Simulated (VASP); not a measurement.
# Rh in VASP: single point with PBE

Aim: the single point of Rh with PBE.

All numbers are computed with VASP 6.6.1; they aren't measurements. Logs are shortened: lines on timing, memory, paths and dates and some standing lists are left out, and cuts for length are marked.

### 1 The cell of the first run

The cell holds a slab with vacuum, 4 atoms: a = 2.720 Å, b = 2.720 Å, c = 27.379 Å, α = 90.00°, β = 90.00°, γ = 120.00°.

### 2 Single point, PBE

INCAR

```
SYSTEM = Rh
  ALGO = Normal
  DIPOL = 0.5 0.5 0.653
  EDIFF = 1E-6
  ENCUT = 400
  GGA = PE
  GGA_COMPAT = .FALSE.
  IDIPOL = 3
  ISIF = 2
  ISMEAR = 1
  LASPH = .TRUE.
  LCHARG = .TRUE.
  LDIPOL = .TRUE.
  LELF = .TRUE.
  LREAL = .FALSE.
  LVACPOTAV = .TRUE.
  LVHAR = .TRUE.
  LWAVE = .FALSE.
  NBANDS = 38
  NELM = 120
  NELMDL = -8
  PREC = Accurate
  SIGMA = 0.1
```

KPOINTS

```
k-points
0
G
  15 15 1
  0 0 0
```

POSCAR

```
Rh
1.0
    2.7197522755      0.0000000000      0.0000000000
   -1.3598761377      2.3553745626      0.0000000000
    0.0000000000      0.0000000000     27.3788252979
Rh
4
Direct
    0.0000000000      1.0000000000      0.5324179854
    0.6666666667      0.3333333333      0.6139963950
    0.3333333333      0.6666666667      0.6936567534
    0.0000000000      1.0000000000      0.7726166952
```

Potentials or basis: VASP PAW PBE potentials, release 64 (Rh_pv).

Command:

```sh
> cat potpaw_PBE.64/Rh_pv/POTCAR > POTCAR
> mpirun -np 1 vasp_std > vasp.out
```

OUTCAR:

```text
SYSTEM = Rh
   EDIFF = 1E-6
   ENCUT = 400
   GGA = PE
   ISIF = 2
   ISMEAR = 1
   LASPH = .TRUE.
   LREAL = .FALSE.
   NELM = 120
   NELMDL = -8
   PREC = Accurate

 ion  position               nearest neighbor table
   1  0.000  0.000  0.532-   2 2.73   2 2.73   2 2.73
   2  0.667  0.333  0.614-   3 2.69   3 2.69   3 2.69   1 2.73   1 2.73   1 2.73
   3  0.333  0.667  0.694-   4 2.67   4 2.67   4 2.67   2 2.69   2 2.69   2 2.69
   4  0.000  0.000  0.773-   3 2.67   3 2.67   3 2.67

  LATTYP: Found a hexagonal cell.
 ALAT       =     2.7197522755
 C/A-ratio  =    10.0666614179

  Lattice vectors:

 A1 = (   2.7197522755,   0.0000000000,   0.0000000000)
 A2 = (  -1.3598761377,   2.3553745626,   0.0000000000)
 A3 = (   0.0000000000,   0.0000000000,  27.3788252979)

Analysis of symmetry for initial positions (statically):
=====================================================================
 Subroutine PRICEL returns:
 Original cell was already a primitive cell.

 Routine SETGRP: Setting up the symmetry group for a
 hexagonal supercell.

 Subroutine GETGRP returns: Found  6 space group operations
 (whereof  6 operations were pure point group operations)
 out of a pool of 24 trial point group operations.

The static configuration has the point symmetry C_3v.

Analysis of symmetry for dynamics (positions and initial velocities):
=====================================================================
 Subroutine PRICEL returns:
 Original cell was already a primitive cell.

 Routine SETGRP: Setting up the symmetry group for a
 hexagonal supercell.

 Subroutine GETGRP returns: Found  6 space group operations
 (whereof  6 operations were pure point group operations)
 out of a pool of 24 trial point group operations.

The dynamic configuration has the point symmetry C_3v.

 Subroutine INISYM returns: Found  6 space group operations
 (whereof  6 operations are pure point group operations),
 and found     1 'primitive' translations

----------------------------------------------------------------------------------------

                                     Primitive cell

  volume of cell :     175.3897

  direct lattice vectors                    reciprocal lattice vectors
     2.719752275  0.000000000  0.000000000     0.367680545  0.212280462  0.000000000
    -1.359876138  2.355374563  0.000000000     0.000000000  0.424560924  0.000000000
     0.000000000  0.000000000 27.378825298     0.000000000  0.000000000  0.036524577

  length of vectors
     2.719752275  2.719752275 27.378825298     0.424560924  0.424560924  0.036524577

  position of ions in fractional coordinates (direct lattice)
     0.000000000  0.000000000  0.532417985
     0.666666667  0.333333333  0.613996395
     0.333333333  0.666666667  0.693656753
     0.000000000  0.000000000  0.772616695

  ion indices of the primitive-cell ions
   primitive index   ion index
                 1           1
                 2           2
                 3           3
                 4           4

----------------------------------------------------------------------------------------

 KPOINTS: k-points

Automatic generation of k-mesh.
 Grid dimensions read from file:
 generate k-points for:   15   15    1

 Generating k-lattice:

  Cartesian coordinates                     Fractional coordinates (reciprocal lattice)
     0.024512036  0.014152031  0.000000000     0.066666667  0.000000000  0.000000000
     0.000000000  0.028304062  0.000000000     0.000000000  0.066666667  0.000000000
     0.000000000  0.000000000  0.036524577     0.000000000  0.000000000  1.000000000

  Length of vectors
     0.028304062  0.028304062  0.036524577

  Shift w.r.t. Gamma in fractional coordinates (k-lattice)
     0.000000000  0.000000000  0.000000000

 Subroutine IBZKPT returns following result:
 ===========================================

 Found     27 irreducible k-points:

 Following reciprocal coordinates:
            Coordinates               Weight
  0.000000  0.000000  0.000000      1.000000
  0.066667  0.000000  0.000000      6.000000
  0.133333  0.000000  0.000000      6.000000
  0.200000  0.000000  0.000000      6.000000
  0.266667  0.000000  0.000000      6.000000
  0.333333  0.000000  0.000000      6.000000
[... 16 lines left out ...]
  0.333333  0.200000  0.000000     12.000000
  0.400000  0.200000  0.000000      6.000000
 [... further k-points ...]
   k-points           NKPTS =     27   k-points in BZ     NKDIM =     27   number of bands    NBANDS=     38
   number of dos      NEDOS =    301   number of ions     NIONS =      4
   total plane-waves  NPLWV =  58320
   dimension x,y,z NGX =    18 NGY =   18 NGZ =  180
   dimension x,y,z NGXF=    36 NGYF=   36 NGZF=  360
   ions per type =               4
   NGX,Y,Z   is equivalent  to a cutoff of  11.00, 11.00, 10.93 a.u.
   NGXF,Y,Z  is equivalent  to a cutoff of  22.01, 22.01, 21.86 a.u.
 SYSTEM =  Rh
   PREC   = accura    normal or accurate (medium, high low for compatibility)
   ISTART =      0    job   : 0-new  1-cont  2-samecut
   ICHARG =      2    charge: 1-file 2-atom 10-const
   ISPIN  =      1    spin polarized calculation?
   LNONCOLLINEAR =      F non collinear calculations
   LSORBIT =      F    spin-orbit coupling
   LASPH  =      T    aspherical Exc in radial PAW
   ENCUT  =  400.0 eV  29.40 Ry    5.42 a.u.   4.44  4.44 44.65*2*pi/ulx,y,z
   NELM   =    120;   NELMIN=  2; NELMDL= -8     # of ELM steps
   EDIFF  = 0.1E-05   stopping-criterion for ELM
   LREAL  =      F    real-space projection
   EDIFFG = 0.1E-04   stopping-criterion for IOM
   NSW    =      0    number of steps for IOM
   IBRION =     -1    ionic relax: 0-MD 1-quasi-New 2-CG
   NFREE  =      0    steps in history (QN), initial steepest desc. (CG)
   ISIF   =      2    stress and relaxation
   ISYM   =      2    0-nonsym 1-usesym 2-fastsym
   POTIM  = 0.5000    time-step for ionic-motion
   TEBEG  =    0.0;   TEEND  =   0.0 temperature during run
   PSTRESS=    0.0 pullay stress
   NELECT =      60.0000    total number of electrons
   NUPDOWN=      -1.0000    fix difference up-down
   EMIN   =  10.00;   EMAX   =-10.00  energy-range for DOS
   EFERMI =   0.00;   METHOD = LEGACY
   ISMEAR =     1;   SIGMA  =   0.10  broadening in eV -4-tet -1-fermi 0-gaus
   EFERMI_NEDOS =   21; number of points for ismear=-14 and -15
   IALGO  =     38    algorithm
   IMIX   =      4    mixing-type and parameters
     AMIX     =   0.40;   BMIX     =  1.00
     AMIX_MAG =   1.60;   BMIX_MAG =  1.00
  volume/ion in A,a.u.               =      43.85       295.90
  Fermi-wavevector in a.u.,A,eV,Ry     =   1.144961  2.163662 17.836350  1.310935
  Thomas-Fermi vector in A             =   2.281651
   LORBIT       =      0    0 simple, 1 ext, 2 COOP (PROOUT), +10 PAW based schemes
   GGA     = PE    functional components
   LHFCALC =     F    Hartree Fock is set to
   AEXX    =    0.0000 exact exchange contribution
   IVDW    =     0    specifies the selected vdW correction
   LEPSILON=     F    determine dielectric tensor
   LRPA    =     F    only Hartree local field effects (RPA)
 non-spin polarized calculation
 Methfessel and Paxton  Order N= 1 SIGMA  =   0.10
  energy-cutoff  :      400.00
  volume of cell :      175.39
 maximum number of plane-waves:      3263
 NGX is ok and might be reduce to    18

 dipolmoment           0.000000      0.000000      0.001427 electrons x Angstroem

 number of electron      59.9999984 magnetization

 dipolmoment           0.000000      0.000000     -0.001128 electrons x Angstroem

 Free energy of the ion-electron system (eV)
  ---------------------------------------------------
  ext. energy  EPLUGINS =         0.00000000
  ---------------------------------------------------
  free energy    TOTEN  =       -27.37715923 eV

  energy without entropy =      -27.37966786  energy(sigma->0) =      -27.37799544

 E-fermi :   0.2225     XC(G=0):  -5.1726

 val. band max:        0.2206464709   @ k =   0.3333   0.0000   0.0000
 cond. band min:       0.2444211054   @ k =   0.3333   0.0000   0.0000
 fundamental gap:      0.0237746345
 Fermi energy:         0.2224877978

 k-point     1 :       0.0000    0.0000    0.0000
  band No.  band energies     occupation
      1     -46.8175      2.00000
      2     -46.4622      2.00000
      3     -46.3038      2.00000
      4     -46.3038      2.00000
      5     -46.2229      2.00000
      6     -46.2229      2.00000
[... 30 lines left out ...]
     37       1.3459     -0.00000
     38       5.1564      0.00000

 k-point     2 :       0.0667    0.0000    0.0000
  band No.  band energies     occupation
      1     -46.8109      2.00000
      2     -46.4657      2.00000
      3     -46.3218      2.00000
      4     -46.3097      2.00000
      5     -46.2452      2.00000
      6     -46.2276      2.00000
[... 30 lines left out ...]
     37       2.1448     -0.00000
     38       5.2840      0.00000

 k-point     3 :       0.1333    0.0000    0.0000
  band No.  band energies     occupation
      1     -46.7931      2.00000
      2     -46.4833      2.00000
      3     -46.3665      2.00000
      4     -46.3265      2.00000
      5     -46.3056      2.00000
      6     -46.2409      2.00000
[... 30 lines left out ...]
     37       3.2863      0.00000
     38       5.6668      0.00000

 k-point     4 :       0.2000    0.0000    0.0000
  band No.  band energies     occupation
      1     -46.7677      2.00000
      2     -46.5362      2.00000
      3     -46.4175      2.00000
      4     -46.3800      2.00000
      5     -46.3509      2.00000
      6     -46.2605      2.00000
[... 30 lines left out ...]
     37       4.4570      0.00000
     38       6.2895      0.00000
[... 703 lines left out ...]
      4     -46.4919      2.00000
      5     -46.4367      2.00000
      6     -46.3956      2.00000
[... 30 lines left out ...]
     37       8.2874      0.00000
     38       9.3653      0.00000

 k-point    23 :       0.3333    0.2000    0.0000
  band No.  band energies     occupation
      1     -46.7684      2.00000
      2     -46.7294      2.00000
      3     -46.5867      2.00000
      4     -46.5310      2.00000
      5     -46.4443      2.00000
      6     -46.4215      2.00000
[... 30 lines left out ...]
     37       8.4946      0.00000
     38       8.8413      0.00000

 k-point    24 :       0.4000    0.2000    0.0000
  band No.  band energies     occupation
      1     -46.7782      2.00000
      2     -46.7343      2.00000
      3     -46.5808      2.00000
      4     -46.5493      2.00000
      5     -46.4411      2.00000
      6     -46.4361      2.00000
[... 30 lines left out ...]
     37       8.3453      0.00000
     38       8.4212      0.00000

 [... further k-points ...]

------------------------ aborting loop because EDIFF is reached ----------------------------------------

  FORCE on cell =-STRESS in cart. coord.  units (eV):
  Direction    XX          YY          ZZ          XY          YZ          ZX
  --------------------------------------------------------------------------------------
  -------------------------------------------------------------------------------------
  Total       -3.6393009     -3.6393009     -1.6315893     -0.0000000      0.0000000     -0.0000000
  in kB      -33.2448524    -33.2448524    -14.9044961     -0.0000000      0.0000000     -0.0000000
  external PRESSURE =     -27.1314003 kB  Pullay stress =       0.0000000 kB

 VOLUME and BASIS-vectors are now :
 -----------------------------------------------------------------------------
  energy-cutoff  :      400.00
  volume of cell :      175.39
      direct lattice vectors                 reciprocal lattice vectors
     2.719752275  0.000000000  0.000000000     0.367680545  0.212280462  0.000000000
    -1.359876138  2.355374563  0.000000000     0.000000000  0.424560924  0.000000000
     0.000000000  0.000000000 27.378825298     0.000000000  0.000000000  0.036524577

 POSITION                                       TOTAL-FORCE (eV/Angst)
 -----------------------------------------------------------------------------------
      0.00000      0.00000     14.57698         0.000000      0.000000      0.416094
      1.35988      0.78512     16.81050        -0.000000      0.000000     -0.226502
     -0.00000      1.57025     18.99151        -0.000000      0.000000     -0.284394
      0.00000      0.00000     21.15334         0.000000     -0.000000      0.094802
 -----------------------------------------------------------------------------------
    total drift:                               -0.000000     -0.000000      0.000570

  FREE ENERGIE OF THE ION-ELECTRON SYSTEM (eV)
  ---------------------------------------------------
  free  energy   TOTEN  =       -27.3771592343 eV

  energy  without entropy=      -27.3796678560  energy(sigma->0) =      -27.37799544

 vacuum level on the upper side and lower side of the slab         5.333         5.365
```

Run time: 5.2 min. Hardware: 1 thread of Intel Xeon 8481C, shared host; peak memory 0.27 GiB.

Results:

```
Free energy            : -27.3772 eV
Largest force          : 0.416 eV/Å
Band gap on the k mesh : zero (bands 30 and 31 overlap by 1.48 eV)
```

Forces on the atoms (eV/Å):
```
Rh   0.000  0.000  0.416
Rh   0.000  0.000 -0.227
Rh   0.000  0.000 -0.284
Rh   0.000  0.000  0.095
```

Levels at points of the mesh, in eV from the Fermi level:
| k point | band 26 | band 27 | band 28 | band 29 | band 30 | band 31 | band 32 | band 33 |
| --- | --- | --- | --- | --- | --- | --- | --- | --- |
| (0.00, 0.00, 0.00) | -2.28 | -1.85 | -1.02 | -1.02 | -0.73 | -0.73 | -0.02 | -0.02 |

The gap in the log of VASP goes by the Fermi energy; the results here count the filled bands.